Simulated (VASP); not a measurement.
# Si (P1) in VASP: relaxation of cell and atoms with PBE

Aim: the relaxation of cell and atoms of Si with PBE.

Program: VASP 6.6.1. These are calculated values, not measurements. Logs are shortened: lines on timing, memory, paths and dates and some standing lists are left out, and cuts for length are marked.

**1. The cell of the first run**

The typed cell holds 8 atoms: a = 4.035 Å, b = 4.016 Å, c = 9.764 Å, α = 89.86°, β = 89.70°, γ = 119.67°.

**2. Relaxation of cell and atoms, PBE**

The input, INCAR:

```
SYSTEM = Si
ALGO = Normal
EDIFF = 1E-6
EDIFFG = -0.025
ENCUT = 600
GGA = PE
IBRION = 2
ISIF = 3
ISMEAR = 0
LASPH = .TRUE.
LCHARG = .FALSE.
LREAL = .FALSE.
LWAVE = .FALSE.
NELM = 80
NSW = 80
PREC = Accurate
SIGMA = 0.2
```

The input, KPOINTS:

```
k-points
0
G
  6 6 2
  0 0 0
```

The input, POSCAR:

```
Si
1.0
    4.0351870876      0.0173952367      0.0105717654
   -2.0025288269      3.4805889159      0.0048713085
    0.0259069734      0.0287416806      9.7639524523
Si
8
Direct
    0.0091566815      0.0136272141      0.2490365134
    0.0033275416      0.0000578952      0.7487593382
    0.3411651040      0.6775471341      0.5550622628
    0.6542278012      0.3266598573      0.0509904134
    0.6557700383      0.3033640002      0.4514358922
    0.3519632799      0.6823997747      0.9508591445
    0.3229335818      0.6694755433      0.2493026745
    0.6614559718      0.3268685811      0.7445537608
```

Potentials or basis: VASP PAW PBE potentials, release 64 (Si).

Started as:

```sh
> cat potpaw_PBE.64/Si/POTCAR > POTCAR
> mpirun -np 1 vasp_std > vasp.out
```

OUTCAR:

```text
SYSTEM = Si
   EDIFF = 1E-6
   EDIFFG = -0.025
   ENCUT = 600
   GGA = PE
   IBRION = 2
   ISIF = 3
   ISMEAR = 0
   LASPH = .TRUE.
   LREAL = .FALSE.
   NELM = 80
   NSW = 80
   PREC = Accurate

 ion  position               nearest neighbor table
   1  0.009  0.014  0.249-   7 2.29   7 2.29   7 2.41   4 2.96   5 2.99   5 3.02   4 3.03   4 3.09

   2  0.003  0.000  0.749-   8 2.31   8 2.33   8 2.35   3 2.97   3 3.01   6 3.01   3 3.02   6 3.05
                             6 3.10
   3  0.341  0.678  0.555-   5 2.40   5 2.60   5 2.62   8 2.93   2 2.97   8 2.98   7 2.99   2 3.01
                             8 3.01   2 3.02
   4  0.654  0.327  0.051-   6 2.46   6 2.49   6 2.63   1 2.96   8 2.99   7 2.99   1 3.03   7 3.04
                             7 3.05   1 3.09
   5  0.656  0.303  0.451-   3 2.40   3 2.60   3 2.62   8 2.86   7 2.97   1 2.99   1 3.02   7 3.05
                             7 3.14
   6  0.352  0.682  0.951-   4 2.46   4 2.49   4 2.63   7 2.92   2 3.01   8 3.01   2 3.05   8 3.07
                             2 3.10
   7  0.323  0.669  0.249-   1 2.29   1 2.29   1 2.41   6 2.92   5 2.97   3 2.99   4 2.99   4 3.04
                             5 3.05   4 3.05   5 3.14
   8  0.661  0.327  0.745-   2 2.31   2 2.33   2 2.35   5 2.86   3 2.93   3 2.98   4 2.99   3 3.01
                             6 3.01   6 3.07

  LATTYP: Found a triclinic cell.
 ALAT       =     4.0457176403
 B/A-ratio  =     0.9925434026
 C/A-ratio  =     2.4134232768
 COS(alpha) =     0.0024413859
 COS(beta)  =     0.0076952944
 COS(gamma) =     0.4988779788

  Lattice vectors:

 A1 = (   2.0326582607,   3.4979841526,   0.0154430739)
 A2 = (  -2.0025288269,   3.4805889159,   0.0048713085)
 A3 = (   0.0259069734,   0.0287416806,   9.7639524523)

Analysis of symmetry for initial positions (statically):
=====================================================================
 Subroutine PRICEL returns:
 Original cell was already a primitive cell.

 Routine SETGRP: Setting up the symmetry group for a
 triclinic supercell.

 Subroutine GETGRP returns: Found  1 space group operations
 (whereof  1 operations were pure point group operations)
 out of a pool of  2 trial point group operations.

The static configuration has the point symmetry C_1 .

Analysis of symmetry for dynamics (positions and initial velocities):
=====================================================================
 Subroutine PRICEL returns:
[... 141 lines left out ...]
     AMIX_MAG =   1.60;   BMIX_MAG =  1.00
  volume/ion in A,a.u.               =      17.18       115.96
  Fermi-wavevector in a.u.,A,eV,Ry     =   1.007058  1.903063 13.798560  1.014166
  Thomas-Fermi vector in A             =   2.139839
   LORBIT       =      0    0 simple, 1 ext, 2 COOP (PROOUT), +10 PAW based schemes
   GGA     = PE    functional components
   LHFCALC =     F    Hartree Fock is set to
   AEXX    =    0.0000 exact exchange contribution
   IVDW    =     0    specifies the selected vdW correction
   LEPSILON=     F    determine dielectric tensor
   LRPA    =     F    only Hartree local field effects (RPA)
 conjugate gradient relaxation of ions
 non-spin polarized calculation
 Gauss-broadening in eV      SIGMA  =   0.20
  energy-cutoff  :      600.00
  volume of cell :      137.47
 maximum number of plane-waves:      4610
   NGX = 17   NGY = 17   NGZ = 39

--------------------------------------- Ionic step        1  -------------------------------------------

 number of electron      31.9999999 magnetization

 Free energy of the ion-electron system (eV)
  ---------------------------------------------------
  ext. energy  EPLUGINS =         0.00000000
  ---------------------------------------------------
  free energy    TOTEN  =       -38.80322021 eV

  energy without entropy =      -38.70387111  energy(sigma->0) =      -38.75354566

------------------------ aborting loop because EDIFF is reached ----------------------------------------

  FORCE on cell =-STRESS in cart. coord.  units (eV):
  Direction    XX          YY          ZZ          XY          YZ          ZX
  --------------------------------------------------------------------------------------
  -------------------------------------------------------------------------------------
  Total       -2.6858896     -0.3970380     -1.5731138     -0.8703538     -0.3841243      0.4098513
  in kB      -31.3031157     -4.6273412    -18.3340979    -10.1436733     -4.4768363      4.7766757
  external PRESSURE =     -18.0881849 kB  Pullay stress =       0.0000000 kB
[... 107 lines left out ...]
  FREE ENERGIE OF THE ION-ELECTRON SYSTEM (eV)
  ---------------------------------------------------
  free  energy   TOTEN  =       -38.9257819052 eV

  energy  without entropy=      -38.8319974660  energy(sigma->0) =      -38.87888969

[... ionic steps 4 to 62 ...]

--------------------------------------- Ionic step       63  -------------------------------------------

 number of electron      31.9999999 magnetization

------------------------ aborting loop because EDIFF is reached ----------------------------------------
[... 79 lines left out ...]
--------------------------------------- Ionic step       65  -------------------------------------------

 number of electron      31.9999999 magnetization

 Free energy of the ion-electron system (eV)
  ---------------------------------------------------
  ext. energy  EPLUGINS =         0.00000000
  ---------------------------------------------------
  free energy    TOTEN  =       -40.48466128 eV

  energy without entropy =      -40.44589284  energy(sigma->0) =      -40.46527706

 E-fermi :   8.5485     XC(G=0): -10.6611

 val. band max:        8.5340954426   @ k =   0.1667   0.3333   0.0000
 cond. band min:       8.5738139201   @ k =   0.3333  -0.0000   0.0000
 fundamental gap:      0.0397184775
 Fermi energy:         8.5484866357

 k-point     1 :       0.0000    0.0000    0.0000
  band No.  band energies     occupation
      1      -4.9314      2.00000
      2      -3.7239      2.00000
      3      -3.4922      2.00000
      4       0.1321      2.00000
      5       0.4189      2.00000
      6       5.8937      2.00000
[... 565 lines left out ...]
     20       8.4965      1.28682
     21      11.0793      0.00000

 [... further k-points ...]

------------------------ aborting loop because EDIFF is reached ----------------------------------------

  FORCE on cell =-STRESS in cart. coord.  units (eV):
  Direction    XX          YY          ZZ          XY          YZ          ZX
  --------------------------------------------------------------------------------------
  -------------------------------------------------------------------------------------
  Total        0.0229667     -0.0008878     -0.0023189      0.0028919     -0.0129155      0.0035268
  in kB        0.2877425     -0.0111229     -0.0290525      0.0362313     -0.1618148      0.0441865
  external PRESSURE =       0.0825224 kB  Pullay stress =       0.0000000 kB
[... 23 lines left out ...]
  FREE ENERGIE OF THE ION-ELECTRON SYSTEM (eV)
  ---------------------------------------------------
  free  energy   TOTEN  =       -40.4846612825 eV

  energy  without entropy=      -40.4458928428  energy(sigma->0) =      -40.46527706

 reached required accuracy - stopping structural energy minimisation
```

OSZICAR:

```text
N       E                     dE             d eps       ncg     rms          rms(c)
DAV:   1     0.843013217246E+02    0.84301E+02   -0.13832E+04  1680   0.144E+03
DAV:   2    -0.323152838396E+02   -0.11662E+03   -0.11073E+03  2152   0.180E+02
[... 548 lines left out ...]
       N       E                     dE             d eps       ncg     rms          rms(c)
DAV:   1    -0.404846486113E+02   -0.34942E-03   -0.21092E-02  1748   0.793E-01    0.642E-02
DAV:   2    -0.404846838837E+02   -0.35272E-04   -0.93946E-04  2168   0.181E-01    0.311E-02
DAV:   3    -0.404846656663E+02    0.18217E-04   -0.31772E-05  2162   0.318E-02    0.144E-02
DAV:   4    -0.404846610499E+02    0.46164E-05   -0.10351E-05  2121   0.164E-02    0.480E-03
DAV:   5    -0.404846612825E+02   -0.23259E-06   -0.90637E-07  1335   0.600E-03
  65 F= -.40484661E+02 E0= -.40465277E+02  d E =-.362181E-03
```

CONTCAR:

```text
Si
   1.00000000000000
     3.6423298189866866   -0.1941647856264018    0.0067170557450303
    -2.0939729993551768    3.4977626442342560    0.0082761942683079
    -0.0223945479553950   -0.0370908557813872   10.3684355454937407
  Si
     8
Direct
     0.9996037699580960    0.9994509557410846    0.3114047875255379
     0.0007422655619772    0.0010940872916634    0.8119089167956768
     0.4208511898784970    0.7111917737490849    0.5621874217264257
     0.5789585213865058    0.2892442660953753    0.0616670884701428
     0.7095738706164703    0.3541430149811035    0.4375662397394174
     0.2892491969274685    0.6450447415956673    0.9372740964376753
     0.2857053081416147    0.6413971363954283    0.1887111903946895
     0.7153158776293732    0.3584340241506002    0.6892802587104446

  0.00000000E+00  0.00000000E+00  0.00000000E+00
  0.00000000E+00  0.00000000E+00  0.00000000E+00
  0.00000000E+00  0.00000000E+00  0.00000000E+00
  0.00000000E+00  0.00000000E+00  0.00000000E+00
  0.00000000E+00  0.00000000E+00  0.00000000E+00
  0.00000000E+00  0.00000000E+00  0.00000000E+00
  0.00000000E+00  0.00000000E+00  0.00000000E+00
  0.00000000E+00  0.00000000E+00  0.00000000E+00
```

Run time: 46 min. Hardware: 1 thread of AMD EPYC 9R45 (Zen 5), shared host; peak memory 0.3 GiB.

Results:

| Quantity | Value |
| --- | --- |
| Free energy | -40.4847 eV |
| Relaxed volume | 15.99 Å³/atom |
| Relaxed cell | a = 3.648 Å, b = 4.077 Å, c = 10.369 Å, α = 90.00°, β = 90.01°, γ = 123.96° |
| Space group after relaxing (to 0.1 Å) | Cmcm (No. 63) |
| Energy gained by relaxing | 210.2 meV/atom |
| Ionic steps | 65 |
| Pressure after relaxing | 0.0 GPa |
| Largest force after relaxing | 0.019 eV/Å |
| Band gap on the k mesh | zero (bands 16 and 17 overlap by 2.66 eV) |

Forces on the atoms (eV/Å):
```
Si   0.006 -0.008  0.014
Si   0.000 -0.005  0.001
Si   0.014 -0.010 -0.004
Si  -0.007 -0.007  0.013
Si  -0.001  0.011 -0.015
Si   0.005  0.006 -0.010
Si  -0.010  0.010  0.009
Si  -0.007  0.002 -0.009
```

The path:
```csv
step,energy change (eV),largest force (eV/Å),pressure (GPa),volume (Å³)
1,0.0000,0.7247,-1.81,137.47
3,-0.1226,0.4645,0.83,132.83
5,-0.1836,0.3062,0.15,133.44
7,-0.2748,0.8256,-1.19,135.49
9,-0.2988,0.7024,-1.06,135.11
11,-0.4398,0.8190,-1.19,134.38
13,-0.4855,0.7380,-1.20,133.74
15,-0.6237,0.4694,-0.16,130.51
17,-0.7115,0.5128,0.56,128.74
19,-0.8090,0.4435,-1.57,131.30
21,-0.8535,0.8777,-0.38,129.75
23,-0.9942,0.4685,1.49,127.40
25,-1.0395,0.7217,3.59,125.31
27,-1.1657,0.7186,2.42,127.03
29,-1.3419,0.8075,-0.18,130.47
31,-1.4600,0.2055,-0.78,131.09
33,-1.4803,0.2117,0.28,129.78
35,-1.5056,0.1778,-0.14,130.42
37,-1.5199,0.2104,-0.13,130.30
39,-1.5321,0.3960,1.92,127.20
41,-1.5480,0.2864,0.85,128.63
43,-1.5661,0.2767,-0.53,129.96
45,-1.5809,0.2526,-0.32,129.65
47,-1.5839,0.4507,-0.67,129.73
49,-1.6322,0.2702,0.01,128.61
51,-1.6592,0.1984,0.04,128.34
53,-1.6690,0.1300,0.03,128.28
55,-1.6746,0.0741,-0.15,128.43
57,-1.6771,0.0759,-0.01,128.14
59,-1.6793,0.0624,-0.02,128.05
61,-1.6805,0.0452,0.12,127.81
63,-1.6811,0.0295,-0.08,128.04
65,-1.6814,0.0186,0.01,127.88
```

Final structure:
```
Si
1.0
     3.64233   -0.19416    0.00672
    -2.09397    3.49776    0.00828
    -0.02239   -0.03709   10.36844
Si
8
Cartesian
  1.5411 3.2902 3.2438
  -0.0178 -0.0264 8.4182
  0.0311 2.3850 5.8377
  1.5017 0.8970 0.6457
  1.8331 1.0847 4.5446
  -0.3182 2.1653 9.7253
  -0.3067 2.1810 1.9639
  1.8394 1.0893 7.1545
```

The gap in the log of VASP goes by the Fermi energy; the results here count the filled bands.